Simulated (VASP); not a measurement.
# AgI (F-43m) in VASP: further runs

The runs below take AgI through single point, with PBEsol, LDA.

Everything below comes from runs of VASP 6.6.1. Logs are shortened: lines on timing, memory, paths and dates and some standing lists are left out, and cuts for length are marked.

## Step 1: The cell of the first run

The structure is cubic, space group F-43m (No. 216). Conventional cell: a = 6.451 Å, b = 6.451 Å, c = 6.451 Å, α = 90.00°, β = 90.00°, γ = 90.00°. Within 3.7 Å of I (site symmetry -43m) lie 4 Ag at 2.79 Å. Within 3.7 Å of Ag (site symmetry -43m) lie 4 I at 2.79 Å.

## Step 2: Single point, PBEsol

Input file INCAR:

```
SYSTEM = AgI
PREC     = Accurate       ! precision mode
ENCUT    = 500            ! plane-wave cutoff, eV
EDIFF    = 1E-6           ! SCF threshold, eV
ISMEAR   = -1             ! smearing method
SIGMA    = 0.05           ! smearing width, eV
LREAL    = .FALSE.        ! projectors in reciprocal space
LASPH    = .TRUE.         ! aspherical terms in the spheres
NELM     = 120            ! most SCF steps
ALGO     = Normal         ! electronic algorithm
ISIF     = 2              ! what is computed and relaxed
LWAVE    = .FALSE.        ! write WAVECAR
LCHARG   = .FALSE.        ! write CHGCAR
GGA      = PS             ! functional
NBANDS   = 16             ! bands
GGA_COMPAT= .FALSE.
```

Input file KPOINTS:

```
Automatic mesh
0
G
  7 7 7
  0 0 0
```

Input file POSCAR:

```
AgI
1.0
    0.0000000000      3.2256170184      3.2256170184
    3.2256170184      0.0000000000      3.2256170184
    3.2256170184      3.2256170184      0.0000000000
I Ag
1 1
Direct
    0.7500000000      0.7500000000      0.7500000000
    0.0000000000      0.0000000000      0.0000000000
```

Potentials or basis: VASP PAW PBE potentials, release 64 (I, Ag).

Command:

```bash
> cat potpaw_PBE.64/I/POTCAR potpaw_PBE.64/Ag/POTCAR > POTCAR
> mpirun -np 1 vasp_std > vasp.out
```

OUTCAR:

```text
SYSTEM = AgI
   PREC = Accurate
   ENCUT = 500
   EDIFF = 1E-6
   ISMEAR = -1
   LREAL = .FALSE.
   LASPH = .TRUE.
   NELM = 120
   ISIF = 2
   GGA = PS

 ion  position               nearest neighbor table
   1  0.750  0.750  0.750-   2 2.79   2 2.79   2 2.79   2 2.79
   2  0.000  0.000  0.000-   1 2.79   1 2.79   1 2.79   1 2.79

  LATTYP: Found a face centered cubic cell.
 ALAT       =     6.4512340368

  Lattice vectors:

 A1 = (   0.0000000000,   3.2256170184,   3.2256170184)
 A2 = (   3.2256170184,   0.0000000000,   3.2256170184)
 A3 = (   3.2256170184,   3.2256170184,   0.0000000000)

Analysis of symmetry for initial positions (statically):
=====================================================================
 Subroutine PRICEL returns:
 Original cell was already a primitive cell.

 Routine SETGRP: Setting up the symmetry group for a
 face centered cubic supercell.

 Subroutine GETGRP returns: Found 24 space group operations
 (whereof 24 operations were pure point group operations)
 out of a pool of 48 trial point group operations.

The static configuration has the point symmetry T_d .

Analysis of symmetry for dynamics (positions and initial velocities):
=====================================================================
 Subroutine PRICEL returns:
 Original cell was already a primitive cell.

 Routine SETGRP: Setting up the symmetry group for a
 face centered cubic supercell.

 Subroutine GETGRP returns: Found 24 space group operations
 (whereof 24 operations were pure point group operations)
 out of a pool of 48 trial point group operations.

The dynamic configuration has the point symmetry T_d .

 Subroutine INISYM returns: Found 24 space group operations
 (whereof 24 operations are pure point group operations),
 and found     1 'primitive' translations

----------------------------------------------------------------------------------------

                                     Primitive cell

  volume of cell :      67.1225

  direct lattice vectors                    reciprocal lattice vectors
     0.000000000  3.225617018  3.225617018    -0.155009103  0.155009103  0.155009103
     3.225617018  0.000000000  3.225617018     0.155009103 -0.155009103  0.155009103
     3.225617018  3.225617018  0.000000000     0.155009103  0.155009103 -0.155009103

  length of vectors
     4.561711334  4.561711334  4.561711334     0.268483642  0.268483642  0.268483642

  position of ions in fractional coordinates (direct lattice)
     0.750000000  0.750000000  0.750000000
     0.000000000  0.000000000  0.000000000

  ion indices of the primitive-cell ions
   primitive index   ion index
                 1           1
                 2           2

----------------------------------------------------------------------------------------

 KPOINTS: Automatic mesh

Automatic generation of k-mesh.
 Grid dimensions read from file:
 generate k-points for:    7    7    7

 Generating k-lattice:

  Cartesian coordinates                     Fractional coordinates (reciprocal lattice)
    -0.022144158  0.022144158  0.022144158     0.142857143  0.000000000  0.000000000
     0.022144158 -0.022144158  0.022144158     0.000000000  0.142857143  0.000000000
     0.022144158  0.022144158 -0.022144158     0.000000000  0.000000000  0.142857143

  Length of vectors
     0.038354806  0.038354806  0.038354806

  Shift w.r.t. Gamma in fractional coordinates (k-lattice)
     0.000000000  0.000000000  0.000000000

 Subroutine IBZKPT returns following result:
 ===========================================

 Found     20 irreducible k-points:

 Following reciprocal coordinates:
            Coordinates               Weight
  0.000000  0.000000  0.000000      1.000000
  0.142857  0.000000  0.000000      8.000000
  0.285714  0.000000  0.000000      8.000000
  0.428571  0.000000  0.000000      8.000000
  0.142857  0.142857  0.000000      6.000000
  0.285714  0.142857  0.000000     24.000000
[... 12 lines left out ...]
 -0.428571  0.428571  0.142857     24.000000
 -0.285714  0.428571  0.142857     24.000000
   k-points           NKPTS =     20   k-points in BZ     NKDIM =     20   number of bands    NBANDS=     16
   number of dos      NEDOS =    301   number of ions     NIONS =      2
   total plane-waves  NPLWV =  46656
   dimension x,y,z NGX =    36 NGY =   36 NGZ =   36
   dimension x,y,z NGXF=    72 NGYF=   72 NGZF=   72
   ions per type =               1   1
   NGX,Y,Z   is equivalent  to a cutoff of  13.12, 13.12, 13.12 a.u.
   NGXF,Y,Z  is equivalent  to a cutoff of  26.24, 26.24, 26.24 a.u.
 SYSTEM =  AgI
   PREC   = accura    normal or accurate (medium, high low for compatibility)
   ISTART =      0    job   : 0-new  1-cont  2-samecut
   ICHARG =      2    charge: 1-file 2-atom 10-const
   ISPIN  =      1    spin polarized calculation?
   LNONCOLLINEAR =      F non collinear calculations
   LSORBIT =      F    spin-orbit coupling
   LASPH  =      T    aspherical Exc in radial PAW
   ENCUT  =  500.0 eV  36.75 Ry    6.06 a.u.   8.32  8.32  8.32*2*pi/ulx,y,z
   NELM   =    120;   NELMIN=  2; NELMDL= -5     # of ELM steps
   EDIFF  = 0.1E-05   stopping-criterion for ELM
   LREAL  =      F    real-space projection
   EDIFFG = 0.1E-04   stopping-criterion for IOM
   NSW    =      0    number of steps for IOM
   IBRION =     -1    ionic relax: 0-MD 1-quasi-New 2-CG
   NFREE  =      0    steps in history (QN), initial steepest desc. (CG)
   ISIF   =      2    stress and relaxation
   ISYM   =      2    0-nonsym 1-usesym 2-fastsym
   POTIM  = 0.5000    time-step for ionic-motion
   TEBEG  =    0.0;   TEEND  =   0.0 temperature during run
   PSTRESS=    0.0 pullay stress
   NELECT =      18.0000    total number of electrons
   NUPDOWN=      -1.0000    fix difference up-down
   EMIN   =  10.00;   EMAX   =-10.00  energy-range for DOS
   EFERMI =   0.00;   METHOD = LEGACY
   ISMEAR =    -1;   SIGMA  =   0.05  broadening in eV -4-tet -1-fermi 0-gaus
   EFERMI_NEDOS =   21; number of points for ismear=-14 and -15
   IALGO  =     38    algorithm
   IMIX   =      4    mixing-type and parameters
     AMIX     =   0.40;   BMIX     =  1.00
     AMIX_MAG =   1.60;   BMIX_MAG =  1.00
  volume/ion in A,a.u.               =      33.56       226.48
  Fermi-wavevector in a.u.,A,eV,Ry     =   1.055706  1.994994 15.163891  1.114515
  Thomas-Fermi vector in A             =   2.190914
   LORBIT       =      0    0 simple, 1 ext, 2 COOP (PROOUT), +10 PAW based schemes
   GGA     = PS    functional components
   LHFCALC =     F    Hartree Fock is set to
   AEXX    =    0.0000 exact exchange contribution
   IVDW    =     0    specifies the selected vdW correction
   LEPSILON=     F    determine dielectric tensor
   LRPA    =     F    only Hartree local field effects (RPA)
 non-spin polarized calculation
  energy-cutoff  :      500.00
  volume of cell :       67.12
 maximum number of plane-waves:      1721
 NGX is ok and might be reduce to    36
   NGX = 17   NGY = 17   NGZ = 17

 number of electron      17.9999998 magnetization

 Free energy of the ion-electron system (eV)
  ---------------------------------------------------
  ext. energy  EPLUGINS =         0.00000000
  ---------------------------------------------------
  free energy    TOTEN  =        -5.45452120 eV

  energy without entropy =       -5.45452111  energy(sigma->0) =       -5.45452115

 E-fermi :   3.8679     XC(G=0):  -8.7303

 val. band max:        3.2334202255   @ k =   0.0000   0.0000   0.0000
 cond. band min:       4.4339059374   @ k =   0.0000   0.0000   0.0000
 fundamental gap:      1.2004857120
 Fermi energy:         3.8678770936

 k-point     1 :       0.0000    0.0000    0.0000
  band No.  band energies     occupation
      1      -9.7287      2.00000
      2      -1.1288      2.00000
      3      -1.1288      2.00000
      4      -1.1288      2.00000
      5       0.0585      2.00000
      6       0.0585      2.00000
[... 8 lines left out ...]
     15      13.2635      0.00000
     16      13.2635      0.00000

 k-point     2 :       0.1429    0.0000    0.0000
  band No.  band energies     occupation
      1      -9.6730      2.00000
      2      -1.1633      2.00000
      3      -1.0930      2.00000
      4      -1.0930      2.00000
      5       0.0536      2.00000
      6       0.0536      2.00000
[... 8 lines left out ...]
     15      12.5428      0.00000
     16      12.7445      0.00000

 k-point     3 :       0.2857    0.0000    0.0000
  band No.  band energies     occupation
      1      -9.5433      2.00000
      2      -1.1904      2.00000
      3      -1.0160      2.00000
      4      -1.0160      2.00000
      5       0.0583      2.00000
      6       0.0583      2.00000
[... 8 lines left out ...]
     15      12.5231      0.00000
     16      12.5231      0.00000

 k-point     4 :       0.4286    0.0000    0.0000
  band No.  band energies     occupation
      1      -9.4342      2.00000
      2      -1.1161      2.00000
      3      -0.9599      2.00000
      4      -0.9599      2.00000
      5       0.0839      2.00000
      6       0.0839      2.00000
[... 8 lines left out ...]
     15      13.6240      0.00000
     16      13.6240      0.00000
[... 248 lines left out ...]
 k-point    18 :      -0.4286    0.2857    0.1429
  band No.  band energies     occupation
      1      -9.3677      2.00000
      2      -1.0912      2.00000
      3      -0.9315      2.00000
      4      -0.7534      2.00000
      5       0.0415      2.00000
      6       0.0887      2.00000
[... 8 lines left out ...]
     15      13.7763      0.00000
     16      14.7974      0.00000

 k-point    19 :      -0.4286    0.4286    0.1429
  band No.  band energies     occupation
      1      -9.3324      2.00000
      2      -1.2797      2.00000
      3      -0.7533      2.00000
      4      -0.6406      2.00000
      5       0.0872      2.00000
      6       0.1543      2.00000
[... 8 lines left out ...]
     15      14.4960      0.00000
     16      14.9010      0.00000

 k-point    20 :      -0.2857    0.4286    0.1429
  band No.  band energies     occupation
      1      -9.3228      2.00000
      2      -1.1069      2.00000
      3      -0.8463      2.00000
      4      -0.6184      2.00000
      5      -0.0124      2.00000
      6       0.1821      2.00000
[... 8 lines left out ...]
     15      13.8941      0.00000
     16      15.6314      0.00000

------------------------ aborting loop because EDIFF is reached ----------------------------------------

  FORCE on cell =-STRESS in cart. coord.  units (eV):
  Direction    XX          YY          ZZ          XY          YZ          ZX
  --------------------------------------------------------------------------------------
  -------------------------------------------------------------------------------------
  Total       -0.0191688     -0.0191688     -0.0191688     -0.0000000     -0.0000000      0.0000000
  in kB       -0.4575478     -0.4575478     -0.4575478     -0.0000000     -0.0000000      0.0000000
  external PRESSURE =      -0.4575478 kB  Pullay stress =       0.0000000 kB

 VOLUME and BASIS-vectors are now :
 -----------------------------------------------------------------------------
  energy-cutoff  :      500.00
  volume of cell :       67.12
      direct lattice vectors                 reciprocal lattice vectors
     0.000000000  3.225617018  3.225617018    -0.155009103  0.155009103  0.155009103
     3.225617018  0.000000000  3.225617018     0.155009103 -0.155009103  0.155009103
     3.225617018  3.225617018  0.000000000     0.155009103  0.155009103 -0.155009103

 POSITION                                       TOTAL-FORCE (eV/Angst)
 -----------------------------------------------------------------------------------
      4.83843      4.83843      4.83843         0.000000      0.000000      0.000000
      0.00000      0.00000      0.00000        -0.000000     -0.000000     -0.000000
 -----------------------------------------------------------------------------------
    total drift:                               -0.000000     -0.000000     -0.000000

  FREE ENERGIE OF THE ION-ELECTRON SYSTEM (eV)
  ---------------------------------------------------
  free  energy   TOTEN  =        -5.4545212004 eV

  energy  without entropy=       -5.4545211058  energy(sigma->0) =       -5.45452115
```

Run time: 29 s. Hardware: 1 thread of Intel Xeon 8259CL, shared host; peak memory 0.21 GiB.

What came out:

| Item | Value |
| --- | --- |
| Free energy | -5.4545 eV |
| Pressure | 0.0 GPa |
| Band gap on the k mesh | 1.20 eV |

Caveat: the PAW data sets were made with another functional, which shifts forces and pressure a little; spin-orbit coupling is left out, which moves the levels of the heavy elements. PBEsol gaps usually lie below the measured ones, often by a third to a half.

[end of part 1 of 2]
